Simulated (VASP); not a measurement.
# PbI2 (P-1) in VASP: single point with PBE

Aim: the single point of PbI2 with PBE.

All numbers are computed with VASP 6.6.1; they aren't measurements. Logs are shortened: lines on timing, memory, paths and dates and some standing lists are left out, and cuts for length are marked.

### Step 1. The cell of the first run

The typed cell holds 3 atoms: a = 4.555 Å, b = 4.555 Å, c = 6.977 Å, α = 90.29°, β = 89.43°, γ = 120.00°.

### Step 2. Single point, PBE (strain +0.0100 x Voigt [0, 0, 0, 0, 1, 0])

The input, INCAR:

```
SYSTEM = PbI2
  PREC = Accurate
  ENCUT = 500
  EDIFF = 1E-6
  ISMEAR = 0
  SIGMA = 0.05
  LREAL = .False.
  LASPH = .True.
  NELM = 120
  ALGO = Normal
  ISIF = 2
  LWAVE = .False.
  LCHARG = .True.
  GGA = PE
  LELF = .True.
  LVHAR = .True.
  NBANDS = 21
  GGA_COMPAT = .False.
```

The input, KPOINTS:

```
regular mesh
0
Gamma
  9 9 4
  0 0 0
```

The input, POSCAR:

```
PbI2
1.0
    4.5550018558      0.0000000000      0.0227750093
   -2.2775009279      3.9447473214     -0.0113875046
    0.0348850000      0.0000000000      6.9770000000
Pb I
1 2
Direct
    0.0000000000      0.0000000000      0.0000000000
    0.3333333333      0.6666666667      0.2650000000
    0.6666666667      0.3333333333      0.7350000000
```

Potentials or basis: VASP PAW PBE potentials, release 64 (Pb_d, I).

The run is started by

```sh
> cat potpaw_PBE.64/Pb_d/POTCAR potpaw_PBE.64/I/POTCAR > POTCAR
> mpirun -np 1 vasp_std > vasp.out
```

OUTCAR:

```text
SYSTEM = PbI2
   PREC = Accurate
   ENCUT = 500
   EDIFF = 1E-6
   ISMEAR = 0
   LREAL = .False.
   LASPH = .True.
   NELM = 120
   ISIF = 2
   GGA = PE

 ion  position               nearest neighbor table
   1  0.000  0.000  0.000-   3 3.20   2 3.20   3 3.21   2 3.21   2 3.23   3 3.23
   2  0.333  0.667  0.265-   1 3.20   1 3.21   1 3.23
   3  0.667  0.333  0.735-   1 3.20   1 3.21   1 3.23

  LATTYP: Found a base centered monoclinic cell.
 ALAT       =     4.5550587930
 B/A-ratio  =     1.7320291573
 C/A-ratio  =     1.5317227568
 COS(beta)  =    -0.0099997500

  Lattice vectors:

 A1 = (  -2.2775009279,   3.9447473214,  -0.0113875046)
 A2 = (  -2.2775009279,  -3.9447473214,  -0.0113875047)
 A3 = (   0.0348850000,   0.0000000000,   6.9770000000)

Analysis of symmetry for initial positions (statically):
=====================================================================
 Subroutine PRICEL returns:
 Original cell was already a primitive cell.

 Routine SETGRP: Setting up the symmetry group for a
 base centered monoclinic supercell.

 Subroutine GETGRP returns: Found  2 space group operations
 (whereof  2 operations were pure point group operations)
 out of a pool of  4 trial point group operations.

The static configuration has the point symmetry S_2 .

Analysis of symmetry for dynamics (positions and initial velocities):
=====================================================================
 Subroutine PRICEL returns:
 Original cell was already a primitive cell.

 Routine SETGRP: Setting up the symmetry group for a
 base centered monoclinic supercell.

 Subroutine GETGRP returns: Found  2 space group operations
 (whereof  2 operations were pure point group operations)
 out of a pool of  4 trial point group operations.

The dynamic configuration has the point symmetry S_2 .

 Subroutine INISYM returns: Found  2 space group operations
 (whereof  2 operations are pure point group operations),
 and found     1 'primitive' translations

----------------------------------------------------------------------------------------

                                     Primitive cell

  volume of cell :     125.3619

  direct lattice vectors                    reciprocal lattice vectors
     4.555001856  0.000000000  0.022775009     0.219544367  0.126750831 -0.001097722
    -2.277500928  3.944747321 -0.011387505     0.000000000  0.253501661  0.000000000
     0.034885000  0.000000000  6.977000000    -0.000716658 -0.000000000  0.143331661

  length of vectors
     4.555058793  4.555016090  6.977087212     0.253508791  0.253501661  0.143333453

  position of ions in fractional coordinates (direct lattice)
     0.000000000  0.000000000  0.000000000
     0.333333333  0.666666667  0.265000000
     0.666666667  0.333333333  0.735000000

  ion indices of the primitive-cell ions
   primitive index   ion index
                 1           1
                 2           2
                 3           3

----------------------------------------------------------------------------------------

 KPOINTS: regular mesh

Automatic generation of k-mesh.
 Grid dimensions read from file:
 generate k-points for:    9    9    4

 Generating k-lattice:

  Cartesian coordinates                     Fractional coordinates (reciprocal lattice)
     0.024393819  0.014083426 -0.000121969     0.111111111  0.000000000  0.000000000
     0.000000000  0.028166851  0.000000000     0.000000000  0.111111111  0.000000000
    -0.000179165 -0.000000000  0.035832915     0.000000000  0.000000000  0.250000000

  Length of vectors
     0.028167643  0.028166851  0.035833363

  Shift w.r.t. Gamma in fractional coordinates (k-lattice)
     0.000000000  0.000000000  0.000000000

 Subroutine IBZKPT returns following result:
 ===========================================

 Found    163 irreducible k-points:

 Following reciprocal coordinates:
            Coordinates               Weight
  0.000000  0.000000  0.000000      1.000000
  0.111111 -0.000000  0.000000      2.000000
 -0.111111  0.111111  0.000000      2.000000
  0.222222 -0.000000  0.000000      2.000000
 -0.222222  0.222222 -0.000000      2.000000
  0.333333 -0.000000  0.000000      2.000000
[... 16 lines left out ...]
 -0.222222  0.111111 -0.000000      2.000000
  0.000000  0.222222  0.000000      2.000000
 [... further k-points ...]
   k-points           NKPTS =    163   k-points in BZ     NKDIM =    163   number of bands    NBANDS=     21
   number of dos      NEDOS =    301   number of ions     NIONS =      3
   total plane-waves  NPLWV =  69984
   dimension x,y,z NGX =    36 NGY =   36 NGZ =   54
   dimension x,y,z NGXF=    72 NGYF=   72 NGZF=  108
   ions per type =               1   2
   NGX,Y,Z   is equivalent  to a cutoff of  13.14, 13.14, 12.87 a.u.
   NGXF,Y,Z  is equivalent  to a cutoff of  26.28, 26.28, 25.73 a.u.
 SYSTEM =  PbI2
   PREC   = accura    normal or accurate (medium, high low for compatibility)
   ISTART =      0    job   : 0-new  1-cont  2-samecut
   ICHARG =      2    charge: 1-file 2-atom 10-const
   ISPIN  =      1    spin polarized calculation?
   LNONCOLLINEAR =      F non collinear calculations
   LSORBIT =      F    spin-orbit coupling
   LASPH  =      T    aspherical Exc in radial PAW
   ENCUT  =  500.0 eV  36.75 Ry    6.06 a.u.   8.30  8.30 12.72*2*pi/ulx,y,z
   NELM   =    120;   NELMIN=  2; NELMDL= -5     # of ELM steps
   EDIFF  = 0.1E-05   stopping-criterion for ELM
   LREAL  =      F    real-space projection
   EDIFFG = 0.1E-04   stopping-criterion for IOM
   NSW    =      0    number of steps for IOM
   IBRION =     -1    ionic relax: 0-MD 1-quasi-New 2-CG
   NFREE  =      0    steps in history (QN), initial steepest desc. (CG)
   ISIF   =      2    stress and relaxation
   ISYM   =      2    0-nonsym 1-usesym 2-fastsym
   POTIM  = 0.5000    time-step for ionic-motion
   TEBEG  =    0.0;   TEEND  =   0.0 temperature during run
   PSTRESS=    0.0 pullay stress
   NELECT =      28.0000    total number of electrons
   NUPDOWN=      -1.0000    fix difference up-down
   EMIN   =  10.00;   EMAX   =-10.00  energy-range for DOS
   EFERMI =   0.00;   METHOD = LEGACY
   ISMEAR =     0;   SIGMA  =   0.05  broadening in eV -4-tet -1-fermi 0-gaus
   EFERMI_NEDOS =   21; number of points for ismear=-14 and -15
   IALGO  =     38    algorithm
   IMIX   =      4    mixing-type and parameters
     AMIX     =   0.40;   BMIX     =  1.00
     AMIX_MAG =   1.60;   BMIX_MAG =  1.00
  volume/ion in A,a.u.               =      41.79       281.99
  Fermi-wavevector in a.u.,A,eV,Ry     =   0.993281  1.877030 13.423616  0.986608
  Thomas-Fermi vector in A             =   2.125152
   LORBIT       =      0    0 simple, 1 ext, 2 COOP (PROOUT), +10 PAW based schemes
   GGA     = PE    functional components
   LHFCALC =     F    Hartree Fock is set to
   AEXX    =    0.0000 exact exchange contribution
   IVDW    =     0    specifies the selected vdW correction
   LEPSILON=     F    determine dielectric tensor
   LRPA    =     F    only Hartree local field effects (RPA)
 non-spin polarized calculation
 Gauss-broadening in eV      SIGMA  =   0.05
  energy-cutoff  :      500.00
  volume of cell :      125.36
 maximum number of plane-waves:      3209
 NGX is ok and might be reduce to    36
   NGX = 17   NGY = 17   NGZ = 25

 number of electron      28.0000001 magnetization

 Free energy of the ion-electron system (eV)
  ---------------------------------------------------
  ext. energy  EPLUGINS =         0.00000000
  ---------------------------------------------------
  free energy    TOTEN  =        -8.55021664 eV

  energy without entropy =       -8.55021664  energy(sigma->0) =       -8.55021664

 E-fermi :   2.8791     XC(G=0):  -8.1293

 val. band max:        2.6829583939   @ k =  -0.0000   0.0000   0.5000
 cond. band min:       4.8978111827   @ k =  -0.0000   0.0000   0.5000
 fundamental gap:      2.2148527888
 Fermi energy:         2.8791149248

 k-point     1 :       0.0000    0.0000    0.0000
  band No.  band energies     occupation
      1     -13.4341      2.00000
      2     -13.4326      2.00000
      3     -13.4194      2.00000
      4     -13.4111      2.00000
      5     -13.4102      2.00000
      6      -9.5441      2.00000
[... 13 lines left out ...]
     20      10.5329      0.00000
     21      10.5580      0.00000

 k-point     2 :       0.1111   -0.0000    0.0000
  band No.  band energies     occupation
      1     -13.4375      2.00000
      2     -13.4324      2.00000
      3     -13.4182      2.00000
      4     -13.4117      2.00000
      5     -13.4095      2.00000
      6      -9.4872      2.00000
[... 13 lines left out ...]
     20       9.9993      0.00000
     21      10.6250      0.00000

 k-point     3 :      -0.1111    0.1111    0.0000
  band No.  band energies     occupation
      1     -13.4386      2.00000
      2     -13.4311      2.00000
      3     -13.4179      2.00000
      4     -13.4113      2.00000
      5     -13.4104      2.00000
      6      -9.4876      2.00000
[... 13 lines left out ...]
     20      10.0043      0.00000
     21      10.5986      0.00000

 k-point     4 :       0.2222   -0.0000    0.0000
  band No.  band energies     occupation
      1     -13.4501      2.00000
      2     -13.4297      2.00000
      3     -13.4178      2.00000
      4     -13.4103      2.00000
      5     -13.4067      2.00000
      6      -9.3291      2.00000
[... 13 lines left out ...]
     20      10.4012      0.00000
     21      10.7937      0.00000

 k-point     5 :      -0.2222    0.2222   -0.0000
  band No.  band energies     occupation
      1     -13.4510      2.00000
      2     -13.4281      2.00000
      3     -13.4149      2.00000
      4     -13.4124      2.00000
      5     -13.4077      2.00000
      6      -9.3303      2.00000
[... 13 lines left out ...]
     20      10.4337      0.00000
     21      10.7983      0.00000

 k-point     6 :       0.3333   -0.0000    0.0000
  band No.  band energies     occupation
      1     -13.4648      2.00000
      2     -13.4281      2.00000
      3     -13.4195      2.00000
      4     -13.4058      2.00000
      5     -13.4018      2.00000
      6      -9.1115      2.00000
[... 13 lines left out ...]
     20      10.9334      0.00000
     21      11.4279      0.00000

 k-point     7 :      -0.3333    0.3333    0.0000
  band No.  band energies     occupation
      1     -13.4655      2.00000
      2     -13.4266      2.00000
      3     -13.4165      2.00000
      4     -13.4081      2.00000
      5     -13.4029      2.00000
      6      -9.1137      2.00000
[... 13 lines left out ...]
     20      10.9831      0.00000
     21      11.4516      0.00000
[... 291 lines left out ...]
      1     -13.4687      2.00000
      2     -13.4300      2.00000
      3     -13.4156      2.00000
      4     -13.4077      2.00000
      5     -13.4003      2.00000
      6      -8.9792      2.00000
[... 13 lines left out ...]
     20      11.1050      0.00000
     21      12.0268      0.00000

 k-point    21 :      -0.3333    0.1111    0.0000
  band No.  band energies     occupation
      1     -13.4575      2.00000
      2     -13.4308      2.00000
      3     -13.4171      2.00000
      4     -13.4091      2.00000
      5     -13.4038      2.00000
      6      -9.1903      2.00000
[... 13 lines left out ...]
     20      10.7185      0.00000
     21      11.3498      0.00000

 k-point    22 :       0.3333   -0.2222    0.0000
  band No.  band energies     occupation
      1     -13.4580      2.00000
      2     -13.4299      2.00000
      3     -13.4140      2.00000
      4     -13.4124      2.00000
      5     -13.4037      2.00000
      6      -9.1911      2.00000
[... 13 lines left out ...]
     20      10.7404      0.00000
     21      11.3418      0.00000

 k-point    23 :      -0.2222    0.1111   -0.0000
  band No.  band energies     occupation
      1     -13.4458      2.00000
      2     -13.4306      2.00000
      3     -13.4162      2.00000
      4     -13.4121      2.00000
      5     -13.4081      2.00000
      6      -9.3800      2.00000
[... 13 lines left out ...]
     20      10.2755      0.00000
     21      10.7515      0.00000

 k-point    24 :       0.0000    0.2222    0.0000
  band No.  band energies     occupation
      1     -13.4505      2.00000
      2     -13.4290      2.00000
      3     -13.4163      2.00000
      4     -13.4117      2.00000
      5     -13.4068      2.00000
      6      -9.3297      2.00000
[... 13 lines left out ...]
     20      10.4164      0.00000
     21      10.7958      0.00000

 [... further k-points ...]
[... 5 lines left out ...]
  --------------------------------------------------------------------------------------
  -------------------------------------------------------------------------------------
  Total        1.4044384      1.4012091      1.4654600      0.1172363     -0.0030762     -0.2011444
  in kB       17.9493064     17.9080347     18.7291879      1.4983280     -0.0393147     -2.5707089
  external PRESSURE =      18.1955097 kB  Pullay stress =       0.0000000 kB

 VOLUME and BASIS-vectors are now :
 -----------------------------------------------------------------------------
  energy-cutoff  :      500.00
  volume of cell :      125.36
      direct lattice vectors                 reciprocal lattice vectors
     4.555001856  0.000000000  0.022775009     0.219544367  0.126750831 -0.001097722
    -2.277500928  3.944747321 -0.011387505     0.000000000  0.253501661  0.000000000
     0.034885000  0.000000000  6.977000000    -0.000716658 -0.000000000  0.143331661

 POSITION                                       TOTAL-FORCE (eV/Angst)
 -----------------------------------------------------------------------------------
      0.00000      0.00000      0.00000        -0.000000      0.000000     -0.000000
      0.00924      2.62983      1.84891        -0.049029     -0.000819      0.172342
      2.30314      1.31492      5.13948         0.049029      0.000819     -0.172342
 -----------------------------------------------------------------------------------
    total drift:                               -0.000000     -0.000000      0.000000

  FREE ENERGIE OF THE ION-ELECTRON SYSTEM (eV)
  ---------------------------------------------------
  free  energy   TOTEN  =        -8.5502166381 eV

  energy  without entropy=       -8.5502166380  energy(sigma->0) =       -8.55021664
```

Run time: 8.6 min. Hardware: 1 thread of Intel Xeon 8259CL, shared host; peak memory 0.53 GiB.

What came out:

- Free energy: -8.5502 eV
- Pressure: 1.8 GPa
- Largest force: 0.179 eV/Å
- Band gap on the k mesh: 2.21 eV

Forces on the atoms (eV/Å):
```
Pb   0.000  0.000  0.000
I   -0.049 -0.001  0.172
I    0.049  0.001 -0.172
```

Caveat: the cell differs from its parent crystal (strain +0.0100 x Voigt [0, 0, 0, 0, 1, 0]); spin-orbit coupling is left out, which moves the levels of the heavy elements.
